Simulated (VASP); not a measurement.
# Hf2Ge3Ru (P-4m2) in VASP: notebook

Runs on Hf2Ge3Ru. Level: PBE. Tasks: single point, relaxation of cell and atoms.

All numbers are computed with VASP 6.6.1; they aren't measurements. Logs are shortened: lines on timing, memory, paths and dates and some standing lists are left out, and cuts for length are marked.

## (1) The cell of the first run

Symmetry: P-4m2, No. 115, tetragonal system. Conventional cell: a = 3.522 Å, b = 3.522 Å, c = 8.944 Å, α = 90.00°, β = 90.00°, γ = 90.00°. Hf (site symmetry 2mm) has 7 Ge at 2.83 to 2.95 Å and 2 Ru at 2.83 Å and 4 Hf at 3.52 Å within 3.7 Å. Within 3.3 Å of Ge (site symmetry -4m2) lie 4 Ru at 2.49 Å and 4 Hf at 2.83 Å. Ge (site symmetry 2mm) has 8 Ge at 2.85 to 3.52 Å and 5 Hf at 2.94 to 2.95 Å within 3.8 Å. Ru (site symmetry -4m2) has 4 Ge at 2.49 Å and 4 Hf at 2.83 Å within 3.3 Å.

The cell was generated, and may not be a known phase.

## (2) Single point, PBE

File INCAR:

```
SYSTEM = Hf2Ge3Ru
ALGO     = Normal         ! electronic algorithm
EDIFF    = 1E-6           ! SCF threshold, eV
ENCUT    = 520            ! plane-wave cutoff, eV
GGA      = PE             ! functional
ISIF     = 2              ! what is computed and relaxed
ISMEAR   = 0              ! smearing method
LASPH    = .True.         ! aspherical terms in the spheres
LCHARG   = .False.        ! write CHGCAR
LREAL    = .False.        ! projectors in reciprocal space
LWAVE    = .False.        ! write WAVECAR
NBANDS   = 47             ! bands
NELM     = 80             ! most SCF steps
PREC     = Accurate       ! precision mode
SIGMA    = 0.1            ! smearing width, eV
```

File KPOINTS:

```
k-points
0
Gamma
  6 6 2
  0 0 0
```

File POSCAR:

```
Hf2Ge3Ru
1.0
    3.5216774155      0.0000000000      0.0000000000
    0.0000000000      3.5216774155      0.0000000000
    0.0000000000      0.0000000000      8.9441628807
Hf Ge Ru
2 3 1
Direct
    0.0000000000      0.5000000000      0.7529464630
    0.5000000000      0.0000000000      0.2470535370
    0.5000000000      0.5000000000      0.0000000000
    0.0000000000      0.5000000000      0.4227847863
    0.5000000000      0.0000000000      0.5772152137
    0.0000000000      0.0000000000      0.0000000000
```

Potentials or basis: VASP PAW PBE potentials, release 64 (Hf_pv, Ge_d, Ru_pv).

Started as:

```
$ cat potpaw_PBE.64/Hf_pv/POTCAR potpaw_PBE.64/Ge_d/POTCAR potpaw_PBE.64/Ru_pv/POTCAR > POTCAR
$ mpirun -np 1 vasp_std > vasp.out
```

OUTCAR:

```text
SYSTEM = Hf2Ge3Ru
   EDIFF = 1E-6
   ENCUT = 520
   GGA = PE
   ISIF = 2
   ISMEAR = 0
   LASPH = .True.
   LREAL = .False.
   NELM = 80
   PREC = Accurate

 ion  position               nearest neighbor table
   1  0.000  0.500  0.753-   3 2.83   6 2.83   6 2.83   3 2.83   5 2.94   5 2.94   5 2.94   5 2.94
                             4 2.95
   2  0.500  0.000  0.247-   3 2.83   6 2.83   3 2.83   6 2.83   4 2.94   4 2.94   4 2.94   4 2.94
                             5 2.95
   3  0.500  0.500  0.000-   6 2.49   6 2.49   6 2.49   6 2.49   2 2.83   1 2.83   1 2.83   2 2.83

   4  0.000  0.500  0.423-   5 2.85   5 2.85   5 2.85   5 2.85   2 2.94   2 2.94   2 2.94   2 2.94
                             1 2.95
   5  0.500  0.000  0.577-   4 2.85   4 2.85   4 2.85   4 2.85   1 2.94   1 2.94   1 2.94   1 2.94
                             2 2.95
   6  0.000  0.000  0.000-   3 2.49   3 2.49   3 2.49   3 2.49   2 2.83   2 2.83   1 2.83   1 2.83

  LATTYP: Found a simple tetragonal cell.
 ALAT       =     3.5216774155
 C/A-ratio  =     2.5397450775

  Lattice vectors:

 A1 = (   3.5216774155,   0.0000000000,   0.0000000000)
 A2 = (   0.0000000000,   3.5216774155,   0.0000000000)
 A3 = (   0.0000000000,   0.0000000000,   8.9441628807)

Analysis of symmetry for initial positions (statically):
=====================================================================
 Subroutine PRICEL returns:
 Original cell was already a primitive cell.

 Routine SETGRP: Setting up the symmetry group for a
 simple tetragonal supercell.

 Subroutine GETGRP returns: Found  8 space group operations
 (whereof  8 operations were pure point group operations)
 out of a pool of 16 trial point group operations.

The static configuration has the point symmetry D_2d.

Analysis of symmetry for dynamics (positions and initial velocities):
=====================================================================
 Subroutine PRICEL returns:
 Original cell was already a primitive cell.

 Routine SETGRP: Setting up the symmetry group for a
 simple tetragonal supercell.

 Subroutine GETGRP returns: Found  8 space group operations
 (whereof  8 operations were pure point group operations)
 out of a pool of 16 trial point group operations.

The dynamic configuration has the point symmetry D_2d.

 Subroutine INISYM returns: Found  8 space group operations
 (whereof  8 operations are pure point group operations),
 and found     1 'primitive' translations

----------------------------------------------------------------------------------------

                                     Primitive cell

  volume of cell :     110.9274

  direct lattice vectors                    reciprocal lattice vectors
     3.521677416  0.000000000  0.000000000     0.283955593  0.000000000  0.000000000
     0.000000000  3.521677416  0.000000000     0.000000000  0.283955593  0.000000000
     0.000000000  0.000000000  8.944162881     0.000000000  0.000000000  0.111804762

  length of vectors
     3.521677416  3.521677416  8.944162881     0.283955593  0.283955593  0.111804762

  position of ions in fractional coordinates (direct lattice)
     0.000000000  0.500000000  0.752946463
     0.500000000  0.000000000  0.247053537
     0.500000000  0.500000000  0.000000000
     0.000000000  0.500000000  0.422784786
     0.500000000  0.000000000  0.577215214
     0.000000000  0.000000000  0.000000000

  ion indices of the primitive-cell ions
   primitive index   ion index
                 1           1
                 2           2
                 3           3
                 4           4
                 5           5
                 6           6

----------------------------------------------------------------------------------------

 KPOINTS: k-points

Automatic generation of k-mesh.
 Grid dimensions read from file:
 generate k-points for:    6    6    2

 Generating k-lattice:

  Cartesian coordinates                     Fractional coordinates (reciprocal lattice)
     0.047325932  0.000000000  0.000000000     0.166666667  0.000000000  0.000000000
     0.000000000  0.047325932  0.000000000     0.000000000  0.166666667  0.000000000
     0.000000000  0.000000000  0.055902381     0.000000000  0.000000000  0.500000000

  Length of vectors
     0.047325932  0.047325932  0.055902381

  Shift w.r.t. Gamma in fractional coordinates (k-lattice)
     0.000000000  0.000000000  0.000000000

 Subroutine IBZKPT returns following result:
 ===========================================

 Found     20 irreducible k-points:

 Following reciprocal coordinates:
            Coordinates               Weight
  0.000000  0.000000  0.000000      1.000000
  0.166667  0.000000  0.000000      4.000000
  0.333333  0.000000  0.000000      4.000000
  0.500000  0.000000  0.000000      2.000000
  0.166667  0.166667  0.000000      4.000000
  0.333333  0.166667  0.000000      8.000000
[... 12 lines left out ...]
  0.500000  0.333333  0.500000      4.000000
  0.500000  0.500000  0.500000      1.000000
   k-points           NKPTS =     20   k-points in BZ     NKDIM =     20   number of bands    NBANDS=     47
   number of dos      NEDOS =    301   number of ions     NIONS =      6
   total plane-waves  NPLWV =  54880
   dimension x,y,z NGX =    28 NGY =   28 NGZ =   70
   dimension x,y,z NGXF=    56 NGYF=   56 NGZF=  140
   ions per type =               2   3   1
   NGX,Y,Z   is equivalent  to a cutoff of  13.22, 13.22, 13.01 a.u.
   NGXF,Y,Z  is equivalent  to a cutoff of  26.44, 26.44, 26.02 a.u.
 SYSTEM =  Hf2Ge3Ru
   PREC   = accura    normal or accurate (medium, high low for compatibility)
   ISTART =      0    job   : 0-new  1-cont  2-samecut
   ICHARG =      2    charge: 1-file 2-atom 10-const
   ISPIN  =      1    spin polarized calculation?
   LNONCOLLINEAR =      F non collinear calculations
   LSORBIT =      F    spin-orbit coupling
   LASPH  =      T    aspherical Exc in radial PAW
   ENCUT  =  520.0 eV  38.22 Ry    6.18 a.u.   6.55  6.55 16.63*2*pi/ulx,y,z
   NELM   =     80;   NELMIN=  2; NELMDL= -5     # of ELM steps
   EDIFF  = 0.1E-05   stopping-criterion for ELM
   LREAL  =      F    real-space projection
   EDIFFG = 0.1E-04   stopping-criterion for IOM
   NSW    =      0    number of steps for IOM
   IBRION =     -1    ionic relax: 0-MD 1-quasi-New 2-CG
   NFREE  =      0    steps in history (QN), initial steepest desc. (CG)
   ISIF   =      2    stress and relaxation
   ISYM   =      2    0-nonsym 1-usesym 2-fastsym
   POTIM  = 0.5000    time-step for ionic-motion
   TEBEG  =    0.0;   TEEND  =   0.0 temperature during run
   PSTRESS=    0.0 pullay stress
   NELECT =      76.0000    total number of electrons
   NUPDOWN=      -1.0000    fix difference up-down
   EMIN   =  10.00;   EMAX   =-10.00  energy-range for DOS
   EFERMI =   0.00;   METHOD = LEGACY
   ISMEAR =     0;   SIGMA  =   0.10  broadening in eV -4-tet -1-fermi 0-gaus
   EFERMI_NEDOS =   21; number of points for ismear=-14 and -15
   IALGO  =     38    algorithm
   IMIX   =      4    mixing-type and parameters
     AMIX     =   0.40;   BMIX     =  1.00
     AMIX_MAG =   1.60;   BMIX_MAG =  1.00
  volume/ion in A,a.u.               =      18.49       124.76
  Fermi-wavevector in a.u.,A,eV,Ry     =   1.443222  2.727294 28.339428  2.082889
  Thomas-Fermi vector in A             =   2.561654
   LORBIT       =      0    0 simple, 1 ext, 2 COOP (PROOUT), +10 PAW based schemes
   GGA     = PE    functional components
   LHFCALC =     F    Hartree Fock is set to
   AEXX    =    0.0000 exact exchange contribution
   IVDW    =     0    specifies the selected vdW correction
   LEPSILON=     F    determine dielectric tensor
   LRPA    =     F    only Hartree local field effects (RPA)
 non-spin polarized calculation
 Gauss-broadening in eV      SIGMA  =   0.10
  energy-cutoff  :      520.00
  volume of cell :      110.93
 maximum number of plane-waves:      3010
 NGX is ok and might be reduce to    28

 number of electron      75.9999973 magnetization

 Free energy of the ion-electron system (eV)
  ---------------------------------------------------
  ext. energy  EPLUGINS =         0.00000000
  ---------------------------------------------------
  free energy    TOTEN  =       -43.88865653 eV

  energy without entropy =      -43.86622660  energy(sigma->0) =      -43.87744156

 E-fermi :   6.8570     XC(G=0): -11.7494

 val. band max:        6.7992544184   @ k =   0.5000   0.3333   0.0000
 cond. band min:       6.8819841332   @ k =   0.0000   0.0000   0.5000
 fundamental gap:      0.0827297147
 Fermi energy:         6.8570321488

 k-point     1 :       0.0000    0.0000    0.0000
  band No.  band energies     occupation
      1     -35.5005      2.00000
      2     -35.5005      2.00000
      3     -35.2376      2.00000
      4     -23.9982      2.00000
      5     -23.9796      2.00000
      6     -23.9282      2.00000
[... 39 lines left out ...]
     46      10.3800      0.00000
     47      11.1719      0.00000

 k-point     2 :       0.1667    0.0000    0.0000
  band No.  band energies     occupation
      1     -35.5109      2.00000
      2     -35.5004      2.00000
      3     -35.2369      2.00000
      4     -23.9926      2.00000
      5     -23.9769      2.00000
      6     -23.9671      2.00000
[... 39 lines left out ...]
     46      10.5273      0.00000
     47      11.4645      0.00000

 k-point     3 :       0.3333    0.0000    0.0000
  band No.  band energies     occupation
      1     -35.5318      2.00000
      2     -35.5003      2.00000
      3     -35.2356      2.00000
      4     -24.0442      2.00000
      5     -24.0080      2.00000
      6     -23.9807      2.00000
[... 39 lines left out ...]
     46      10.6529      0.00000
     47      11.3474      0.00000

 k-point     4 :       0.5000    0.0000    0.0000
  band No.  band energies     occupation
      1     -35.5422      2.00000
      2     -35.5003      2.00000
      3     -35.2349      2.00000
      4     -24.0822      2.00000
      5     -24.0443      2.00000
      6     -23.9732      2.00000
[... 739 lines left out ...]
     46      10.5335      0.00000
     47      11.0157      0.00000

 k-point    19 :       0.5000    0.3333    0.5000
  band No.  band energies     occupation
      1     -35.5366      2.00000
      2     -35.5261      2.00000
      3     -35.2327      2.00000
      4     -24.0692      2.00000
      5     -24.0314      2.00000
      6     -24.0279      2.00000
[... 39 lines left out ...]
     46      10.7434      0.00000
     47      11.4690      0.00000

 k-point    20 :       0.5000    0.5000    0.5000
  band No.  band energies     occupation
      1     -35.5347      2.00000
      2     -35.5347      2.00000
      3     -35.2320      2.00000
      4     -24.0662      2.00000
      5     -24.0634      2.00000
      6     -24.0316      2.00000
[... 39 lines left out ...]
     46      11.6134      0.00000
     47      11.6138      0.00000

------------------------ aborting loop because EDIFF is reached ----------------------------------------

  FORCE on cell =-STRESS in cart. coord.  units (eV):
  Direction    XX          YY          ZZ          XY          YZ          ZX
  --------------------------------------------------------------------------------------
  -------------------------------------------------------------------------------------
  Total        0.1194560      0.1194560     -0.4397307      0.0000000      0.0000000      0.0000000
  in kB        1.7253606      1.7253606     -6.3512406      0.0000000      0.0000000      0.0000000
  external PRESSURE =      -0.9668398 kB  Pullay stress =       0.0000000 kB

 VOLUME and BASIS-vectors are now :
 -----------------------------------------------------------------------------
  energy-cutoff  :      520.00
  volume of cell :      110.93
      direct lattice vectors                 reciprocal lattice vectors
     3.521677416  0.000000000  0.000000000     0.283955593  0.000000000  0.000000000
     0.000000000  3.521677416  0.000000000     0.000000000  0.283955593  0.000000000
     0.000000000  0.000000000  8.944162881     0.000000000  0.000000000  0.111804762

 POSITION                                       TOTAL-FORCE (eV/Angst)
 -----------------------------------------------------------------------------------
      0.00000      1.76084      6.73448        -0.000000     -0.000000      0.045544
      1.76084      0.00000      2.20969        -0.000000      0.000000     -0.045544
      1.76084      1.76084      0.00000        -0.000000      0.000000      0.000000
      0.00000      1.76084      3.78146        -0.000000      0.000000     -0.001914
      1.76084      0.00000      5.16271         0.000000      0.000000      0.001914
      0.00000      0.00000      0.00000        -0.000000      0.000000      0.000000
 -----------------------------------------------------------------------------------
    total drift:                                0.000000      0.000000      0.000000

  FREE ENERGIE OF THE ION-ELECTRON SYSTEM (eV)
  ---------------------------------------------------
  free  energy   TOTEN  =       -43.8886565279 eV

  energy  without entropy=      -43.8662265974  energy(sigma->0) =      -43.87744156
```

It took 2.5 min on 1 thread of Intel Xeon Platinum 8488C (Sapphire Rapids), shared host; peak memory 0.27 GiB.

Results:

```yaml
Free_energy: -43.8887 eV
Pressure: -0.1 GPa
Largest_force: 0.046 eV/Å
Band_gap_on_the_k_mesh: zero (bands 38 and 39 overlap by 1.18 eV)
```

Forces on the atoms (eV/Å):
```
Hf   0.000  0.000  0.046
Hf   0.000  0.000 -0.046
Ge   0.000  0.000  0.000
Ge   0.000  0.000 -0.002
Ge   0.000  0.000  0.002
Ru   0.000  0.000  0.000
```

Stress tensor (GPa, compression positive):
```
 0.17  0.00  0.00
 0.00  0.17  0.00
 0.00  0.00 -0.64
```

Caveat: spin-orbit coupling is left out, which moves the levels of the heavy elements.

## (3) Single point, PBE

This run uses another cell than the first one, of 17.10 Å³/atom.

File INCAR:

```
PREC = Accurate
ENCUT = 520
EDIFF = 1E-6
ISMEAR = 0
SIGMA = 0.1
LREAL = False
LASPH = True
NELM = 80
ALGO = Normal
ISIF = 2
LWAVE = False
LCHARG = False
GGA = PE
NBANDS = 47
```

File KPOINTS:

```
regular mesh
0
Gamma
  6 6 2
```

File POSCAR:

```
Hf2Ge3Ru
1.0
    3.6042318000      0.0000000000      0.0000000000
    0.0000000000      3.6042318000      0.0000000000
    0.0000000000      0.0000000000      7.8991456900
Hf Ge Ru
2 3 1
Direct
    0.0000000000      0.5000000000      0.7340000300
    0.5000000000      0.0000000000      0.2659999700
    0.5000000000      0.5000000000      0.0000000000
    0.0000000000      0.5000000000      0.3820000000
    0.5000000000      0.0000000000      0.6180000000
    0.0000000000      0.0000000000      0.0000000000
```

Potentials or basis: VASP PAW PBE potentials, release 64 (Hf_pv, Ge_d, Ru_pv).

Started as:

```
$ cat potpaw_PBE.64/Hf_pv/POTCAR potpaw_PBE.64/Ge_d/POTCAR potpaw_PBE.64/Ru_pv/POTCAR > POTCAR
$ mpirun -np 1 vasp_std > vasp.out
```

Run time: 1.7 min. Hardware: 1 thread of Intel Xeon Platinum 8488C (Sapphire Rapids), shared host; peak memory 0.25 GiB.

Results (log left out):

```
Free energy            : -43.0913 eV
Pressure               : 12.6 GPa
Largest force          : 0.635 eV/Å
Band gap on the k mesh : zero (bands 38 and 39 overlap by 0.79 eV)
```

Forces on the atoms (eV/Å):
```
Hf   0.000  0.000  0.635
Hf   0.000  0.000 -0.635
Ge   0.000  0.000  0.000
Ge   0.000  0.000  0.134
Ge   0.000  0.000 -0.134
Ru   0.000  0.000  0.000
```

Stress tensor (GPa, compression positive):
```
12.40  0.00  0.00
 0.00 12.40  0.00
 0.00  0.00 13.06
```

Levels at points of the mesh, in eV from the Fermi level:
| k point | band 34 | band 35 | band 36 | band 37 | band 38 | band 39 | band 40 | band 41 | band 42 | band 43 |
| --- | --- | --- | --- | --- | --- | --- | --- | --- | --- | --- |
| (0.00, 0.00, 0.00) | -1.64 | -0.84 | -0.84 | -0.46 | 0.42 | 0.42 | 0.51 | 2.51 | 2.51 | 2.72 |
| (0.50, 0.00, 0.00) | -2.12 | -0.76 | -0.62 | -0.26 | -0.19 | 0.54 | 1.17 | 2.46 | 2.55 | 2.79 |
| (0.50, 0.50, 0.00) | -2.10 | -1.90 | -0.98 | -0.45 | -0.12 | -0.11 | -0.11 | 0.42 | 0.92 | 1.53 |
| (0.00, 0.00, 0.50) | -1.35 | -0.57 | -0.57 | 0.00 | 0.00 | 0.07 | 0.44 | 1.63 | 2.77 | 2.77 |
| (0.50, 0.00, 0.50) | -1.49 | -0.87 | -0.76 | -0.54 | -0.49 | -0.37 | 1.43 | 1.79 | 2.33 | 3.51 |
| (0.50, 0.50, 0.50) | -2.11 | -1.86 | -0.63 | -0.54 | -0.45 | 0.09 | 0.09 | 0.50 | 0.95 | 1.56 |

Caveat: the k points lie up to 0.40 Å⁻¹ apart, too coarse for converged energies and pressures of a metal; spin-orbit coupling is left out, which moves the levels of the heavy elements.

[end of part 1 of 2]

The gap in the log of VASP goes by the Fermi energy; the results here count the filled bands.